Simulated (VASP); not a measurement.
The system is NaI.

```
Na I
1.0
     4.04054    0.00000    0.00000
     0.00000    4.04054    0.00000
     0.00000    0.00000    4.04054
Na I
1 1
Direct
  0.00000 0.00000 0.00000
  0.50000 0.50000 0.50000
```

Base run:

* Program: VASP 6.6.1
* Functional: r2SCAN
* Potentials or basis: VASP PAW PBE potentials, release 64 (Na_pv, I)
* Cutoff: 550 eV
* k mesh: 4 × 4 × 4
* Occupations: gaussian, width 0.01 eV
* Spin: no spin polarisation

Its results: band gap on the k mesh 3.06 eV (least direct gap 3.35 eV); pressure 0.1 GPa.

Q: The run is repeated on the same cell with these changes: functional from r2SCAN to LDA; potentials or basis from VASP PAW PBE potentials, release 64 (Na_pv, I) to VASP PAW LDA potentials, release 64 (Na_pv, I); cutoff from 550 eV to 500 eV. What comes out?

A: Band gap on the k mesh 2.03 eV (least direct gap 2.58 eV); pressure -1.5 GPa.

Caveats: spin-orbit coupling is left out, which moves the levels of the heavy elements; the PAW data sets were made with another functional, which shifts forces and pressure a little (at least some runs).

A k mesh can miss the band edges.

Wall time of the runs with 2 atoms in the input: LDA single point, 3.2 s; r2SCAN single point, 19 s. They ran on one MPI rank of AMD EPYC 9R45 (Zen 5). Launch command: `mpirun -np 1 vasp_std > vasp.out`. The times give a sense of scale, and aren't a controlled comparison. The hosts were shared with other jobs, which can slow a run.
